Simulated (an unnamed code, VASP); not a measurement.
## Two plane-wave programs on RbBr

```
Rb Br
1.0
     0.00000    3.46083    3.54735
     3.46083    0.00000    3.54735
     3.46083    3.46083    0.00000
Rb Br
1 1
Direct
  0.00000 0.00000 0.00000
  0.50000 0.50000 0.50000
```

Change from the starting cell: uniaxial_z strain +2.5%.

Alike in both runs: task single point; functional r2SCAN; k mesh 6 × 6 × 6; no spin polarisation.

```csv
,VASP,unnamed code
version,VASP 6.6.1,unnamed code
potentials or method,"VASP PAW PBE potentials, release 64 (Rb_sv, Br)","plane waves, PAW"
plane-wave cutoff (eV),520,500
occupations,"gaussian, width 0.01 eV",fixed
valence electrons in the cell,16,16
```

```tsv
	VASP	unnamed code	unnamed code less VASP
gap on the k mesh at the Fermi level (eV)	4.82	4.82	0.000
pressure (GPa)	-0.3	-0.3	-0.02
traceless stress, the component that is largest in VASP (GPa)	-0.42	-0.42	+0.003
```

VASP's potentials were made for PBE, not for r2SCAN.

Run times:

- unnamed code: 2 s of wall time on 4 threads of an Arm Neoverse V2, started by `dft run input.yaml --threads 4 --pin off --max-ram 4608MiB --backend cpu --events-out ev --progress --plain --runs-dir out`.

Each time is that of a single run on a host shared with other jobs, which can slow it. A run may also have computed things that aren't shown. The unnamed code was a development build.
